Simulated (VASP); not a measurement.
# Si2P (P6/mmm) in VASP: a series of runs

The runs below take Si2P through relaxation of cell and atoms, with PBE.

All numbers are computed with VASP 6.6.1; they aren't measurements. Logs are shortened: lines on timing, memory, paths and dates and some standing lists are left out, and cuts for length are marked.

## (1) The cell of the first run

Symmetry: P6/mmm, No. 191, hexagonal system. The conventional cell has a = 3.560 Å, b = 3.560 Å, c = 4.991 Å, α = 90.00°, β = 90.00°, γ = 120.00°. Within 1.8 Å of Si (site symmetry 6mm) lie 1 P at 1.34 Å. P (site symmetry 6/mmm) has 2 Si at 1.34 Å within 1.8 Å.

The cell was generated, and may not be a known phase.

## (2) Relaxation of cell and atoms, PBE

File INCAR:

```
PREC     = Accurate       # precision mode
ENCUT    = 500            # plane-wave cutoff, eV
EDIFF    = 1E-7           # SCF threshold, eV
ISMEAR   = 0              # smearing method
SIGMA    = 0.2            # smearing width, eV
LREAL    = False          # projectors in reciprocal space
LASPH    = True           # aspherical terms in the spheres
NELM     = 120            # most SCF steps
ALGO     = Normal         # electronic algorithm
ISIF     = 3              # what is computed and relaxed
LWAVE    = False          # write WAVECAR
LCHARG   = False          # write CHGCAR
GGA      = PE             # functional
IBRION   = 2              # ionic algorithm
NSW      = 36             # ionic steps
EDIFFG   = -0.08          # ionic threshold
GGA_COMPAT= False        
NELMIN   = 4
```

File KPOINTS:

```
regular mesh
0
Gamma
  6 6 4
```

File POSCAR:

```
Si2P
1.0
    3.5601025300      0.0000000000      0.0000000000
   -1.7800512700      3.0831392300      0.0000000000
    0.0000000000      0.0000000000      4.9910303800
Si P
2 1
Direct
    0.0000000000      0.0000000000      0.2685015600
    0.0000000000      0.0000000000      0.7314984400
    0.0000000000      0.0000000000      0.0000000000
```

Potentials or basis: VASP PAW PBE potentials, release 64 (Si, P).

The run is started by

```console
cat potpaw_PBE.64/Si/POTCAR potpaw_PBE.64/P/POTCAR > POTCAR
mpirun -np 1 vasp_std > vasp.out
```

OUTCAR:

```text
PREC = Accurate
   ENCUT = 500
   EDIFF = 1E-7
   ISMEAR = 0
   LREAL = False
   LASPH = True
   NELM = 120
   ISIF = 3
   GGA = PE
   IBRION = 2
   NSW = 36
   EDIFFG = -0.08
   NELMIN = 4

 ion  position               nearest neighbor table
   1  0.000  0.000  0.269-   3 1.34   2 2.31   2 2.68
   2  0.000  0.000  0.731-   3 1.34   1 2.31   1 2.68
   3  0.000  0.000  0.000-   1 1.34   2 1.34

 -----------------------------------------------------------------------------
|                                                                             |
|           W    W    AA    RRRRR   N    N  II  N    N   GGGG   !!!           |
|           W    W   A  A   R    R  NN   N  II  NN   N  G    G  !!!           |
|           W    W  A    A  R    R  N N  N  II  N N  N  G       !!!           |
|           W WW W  AAAAAA  RRRRR   N  N N  II  N  N N  G  GGG   !            |
|           WW  WW  A    A  R   R   N   NN  II  N   NN  G    G                |
|           W    W  A    A  R    R  N    N  II  N    N   GGGG   !!!           |
|                                                                             |
|     The distance between some ions is very small. Please check the          |
|     nearest-neighbor list in the OUTCAR file.                               |
|     I HOPE YOU KNOW WHAT YOU ARE DOING!                                     |
|                                                                             |
 -----------------------------------------------------------------------------

  LATTYP: Found a hexagonal cell.
 ALAT       =     3.5601025300
 C/A-ratio  =     1.4019344493

  Lattice vectors:

 A1 = (   3.5601025300,   0.0000000000,   0.0000000000)
 A2 = (  -1.7800512700,   3.0831392300,   0.0000000000)
 A3 = (   0.0000000000,   0.0000000000,   4.9910303800)

Analysis of symmetry for initial positions (statically):
=====================================================================
 Subroutine PRICEL returns:
 Original cell was already a primitive cell.

 Routine SETGRP: Setting up the symmetry group for a
 hexagonal supercell.

 Subroutine GETGRP returns: Found 24 space group operations
 (whereof 24 operations were pure point group operations)
 out of a pool of 24 trial point group operations.

The static configuration has the point symmetry D_6h.

Analysis of symmetry for dynamics (positions and initial velocities):
=====================================================================
 Subroutine PRICEL returns:
 Original cell was already a primitive cell.

 Routine SETGRP: Setting up the symmetry group for a
 hexagonal supercell.

 Subroutine GETGRP returns: Found 24 space group operations
 (whereof 24 operations were pure point group operations)
 out of a pool of 24 trial point group operations.

[... 93 lines left out ...]
   LNONCOLLINEAR =      F non collinear calculations
   LSORBIT =      F    spin-orbit coupling
   LASPH  =      T    aspherical Exc in radial PAW
   ENCUT  =  500.0 eV  36.75 Ry    6.06 a.u.   6.49  6.49  9.10*2*pi/ulx,y,z
   NELM   =    120;   NELMIN=  4; NELMDL= -5     # of ELM steps
   EDIFF  = 0.1E-06   stopping-criterion for ELM
   LREAL  =      F    real-space projection
   EDIFFG = -.8E-01   stopping-criterion for IOM
   NSW    =     36    number of steps for IOM
   IBRION =      2    ionic relax: 0-MD 1-quasi-New 2-CG
   NFREE  =      1    steps in history (QN), initial steepest desc. (CG)
   ISIF   =      3    stress and relaxation
   ISYM   =      2    0-nonsym 1-usesym 2-fastsym
   POTIM  = 0.5000    time-step for ionic-motion
   TEBEG  =    0.0;   TEEND  =   0.0 temperature during run
   PSTRESS=    0.0 pullay stress
   NELECT =      13.0000    total number of electrons
   NUPDOWN=      -1.0000    fix difference up-down
   EMIN   =  10.00;   EMAX   =-10.00  energy-range for DOS
   EFERMI =   0.00;   METHOD = LEGACY
   ISMEAR =     0;   SIGMA  =   0.20  broadening in eV -4-tet -1-fermi 0-gaus
   EFERMI_NEDOS =   21; number of points for ismear=-14 and -15
   IALGO  =     38    algorithm
   IMIX   =      4    mixing-type and parameters
     AMIX     =   0.40;   BMIX     =  1.00
     AMIX_MAG =   1.60;   BMIX_MAG =  1.00
  volume/ion in A,a.u.               =      18.26       123.23
  Fermi-wavevector in a.u.,A,eV,Ry     =   1.013539  1.915312 13.976751  1.027262
  Thomas-Fermi vector in A             =   2.146714
   LORBIT       =      0    0 simple, 1 ext, 2 COOP (PROOUT), +10 PAW based schemes
   GGA     = PE    functional components
   LHFCALC =     F    Hartree Fock is set to
   AEXX    =    0.0000 exact exchange contribution
   IVDW    =     0    specifies the selected vdW correction
   LEPSILON=     F    determine dielectric tensor
   LRPA    =     F    only Hartree local field effects (RPA)
 conjugate gradient relaxation of ions
 non-spin polarized calculation
 Gauss-broadening in eV      SIGMA  =   0.20
  energy-cutoff  :      500.00
  volume of cell :       54.78
 maximum number of plane-waves:      1423
 NGX is ok and might be reduce to    28

--------------------------------------- Ionic step        1  -------------------------------------------

 number of electron      13.0000001 magnetization

 Free energy of the ion-electron system (eV)
  ---------------------------------------------------
  ext. energy  EPLUGINS =         0.00000000
  ---------------------------------------------------
  free energy    TOTEN  =        22.33558285 eV

  energy without entropy =       22.36882807  energy(sigma->0) =       22.35220546

 E-fermi :   6.5506     XC(G=0):  -9.4459

 val. band max:        6.4580884315   @ k =   0.1667   0.1667   0.2500
 cond. band min:       6.5806850753   @ k =   0.5000   0.0000   0.2500
 fundamental gap:      0.1225966438
 Fermi energy:         6.5506413029
[... 1488 lines left out ...]
 k-point    21 :       0.3333    0.3333    0.5000
  band No.  band energies     occupation
      1       3.7911      2.00000
      2       5.1282      2.00000
      3       5.1282      2.00000
      4       6.1370      2.00000
      5       6.1370      2.00000
      6       6.5031      2.00000
      7       8.0909      2.00000
      8       8.0909      2.00000
      9       9.7108      2.00000
     10      10.5906      0.53183

[... ionic steps 4 to 21 ...]

--------------------------------------- Ionic step       22  -------------------------------------------

 number of electron      12.9999997 magnetization

------------------------ aborting loop because EDIFF is reached ----------------------------------------
[... 69 lines left out ...]
--------------------------------------- Ionic step       24  -------------------------------------------

 number of electron      12.9999992 magnetization

 Free energy of the ion-electron system (eV)
  ---------------------------------------------------
  ext. energy  EPLUGINS =         0.00000000
  ---------------------------------------------------
  free energy    TOTEN  =       -15.26475688 eV

  energy without entropy =      -15.24974678  energy(sigma->0) =      -15.25725183

 E-fermi :   9.2956     XC(G=0): -11.0419

 val. band max:        9.0449422919   @ k =   0.3333   0.1667   0.5000
 cond. band min:       9.3068663722   @ k =   0.1667   0.1667   0.2500
 fundamental gap:      0.2619240803
 Fermi energy:         9.2955623988
[... 301 lines left out ...]
  FREE ENERGIE OF THE ION-ELECTRON SYSTEM (eV)
  ---------------------------------------------------
  free  energy   TOTEN  =       -15.2647568774 eV

  energy  without entropy=      -15.2497467831  energy(sigma->0) =      -15.25725183

 reached required accuracy - stopping structural energy minimisation
```

Wall time 10 min (1 thread of Intel Xeon (Emerald Rapids), shared host); peak memory 0.17 GiB.

What came out:

- Free energy: -15.2648 eV
- Relaxed volume: 15.06 Å³/atom
- Relaxed cell: a = 2.652 Å, b = 2.652 Å, c = 7.421 Å, α = 90.00°, β = 90.00°, γ = 120.00°
- Space group after relaxing (to 0.1 Å): P6/mmm (No. 191)
- Pressure after relaxing: -0.1 GPa
- Largest force after relaxing: 0.073 eV/Å

Forces in eV/Å, atoms in the order of the input:
```
Si   0.000  0.000 -0.073
Si   0.000  0.000  0.073
P    0.000  0.000  0.000
```

Stress tensor (GPa, compression positive):
```
 0.17  0.00  0.00
 0.00  0.17  0.00
 0.00  0.00 -0.75
```

Final structure:
```
Si P
1.0
     2.65180    0.00000    0.00000
    -1.32590    2.29653    0.00000
     0.00000    0.00000    7.42056
Si P
2 1
Direct
  0.00000 0.00000 0.32402
  0.00000 0.00000 0.67598
  0.00000 0.00000 0.00000
```

Caveat: the volume moved by over 15 % at a fixed basis, so the end points are rough; the bands computed are all filled at some k points, so no gap is given; the relaxation stopped at a loose force limit of 0.08 eV/Å, so its end isn't a converged minimum.

## (3) Relaxation of cell and atoms, PBE

This run uses another cell than the first one, of 16.03 Å³/atom.

File INCAR:

```
PREC     = Accurate       # precision mode
ENCUT    = 500            # plane-wave cutoff, eV
EDIFF    = 1E-7           # SCF threshold, eV
ISMEAR   = 0              # smearing method
SIGMA    = 0.2            # smearing width, eV
LREAL    = F              # projectors in reciprocal space
LASPH    = T              # aspherical terms in the spheres
NELM     = 120            # most SCF steps
ALGO     = Normal         # electronic algorithm
ISIF     = 3              # what is computed and relaxed
LWAVE    = F              # write WAVECAR
LCHARG   = F              # write CHGCAR
GGA      = PE             # functional
IBRION   = 2              # ionic algorithm
NSW      = 36             # ionic steps
EDIFFG   = -0.08          # ionic threshold
GGA_COMPAT= F            
NELMIN   = 4
```

File KPOINTS:

```
regular mesh
0
Gamma
  6 6 5
```

File POSCAR:

```
Si2P
1.0
    3.9000000000      0.0000000000      0.0000000000
   -1.9500000000      3.3774990700      0.0000000000
    0.0000000000      0.0000000000      3.6500000000
Si P
2 1
Direct
    0.3333333300      0.6666666700      0.5000000000
    0.6666666700      0.3333333300      0.5000000000
    0.0000000000      0.0000000000      0.0000000000
```

Potentials or basis: VASP PAW PBE potentials, release 64 (Si, P).

The run is started by

```console
cat potpaw_PBE.64/Si/POTCAR potpaw_PBE.64/P/POTCAR > POTCAR
mpirun -np 1 vasp_std > vasp.out
```

Run time: 34 s. Hardware: 1 thread of Intel Xeon 8481C, shared host; peak memory 0.15 GiB.

Results (log left out):

```
Free energy                           : -14.4304 eV
Relaxed volume                        : 15.80 Å³/atom
Relaxed cell                          : a = 4.050 Å, b = 4.050 Å, c = 3.338 Å, α = 90.00°, β = 90.00°, γ = 120.00°
Space group after relaxing (to 0.1 Å) : P6/mmm (No. 191)
Energy gained by relaxing             : 71.7 meV/atom
Ionic steps                           : 6
Pressure after relaxing               : -0.5 GPa
Band gap on the k mesh                : zero (an odd number of electrons rules out a gap without spin polarisation)
```

Stress tensor (GPa, compression positive):
```
-0.73  0.00  0.00
 0.00 -0.73  0.00
 0.00  0.00  0.02
```

Step by step:
```tsv
step	energy change (eV)	largest force (eV/Å)	pressure (GPa)	volume (Å³)
1	0.0000	0.0000	4.34	48.08
2	-0.1513	0.0000	-4.94	51.04
3	-0.1585	0.0000	-3.61	50.53
4	-0.2079	0.0000	-1.77	48.53
5	-0.2150	0.0000	-0.69	47.58
6	-0.2152	0.0000	-0.48	47.41
```

Final structure:
```xyz
3
Lattice="4.0498 0.0000 0.0000 -2.0249 3.5072 0.0000 0.0000 0.0000 3.3377" Properties=species:S:1:pos:R:3 pbc="T T T"
Si    0.0000    2.3381    1.6688
Si    2.0249    1.1691    1.6688
P     2.0249    3.5072    3.3377
```

Levels at points of the mesh, in eV from the Fermi level:
```
           k point  band 5  band 6  band 7  band 8  band 9  band 10
(0.00, 0.00, 0.00)   -2.78   -2.78   -2.10   -1.08    2.41     5.61
(0.50, 0.00, 0.00)   -0.12    1.34    1.66    1.83    2.62     5.23
```

Caveat: an odd number of electrons without spin polarisation forces a metal; a magnetic or distorted state may lie lower.

The gap in the log of VASP goes by the Fermi energy; the results here count the filled bands.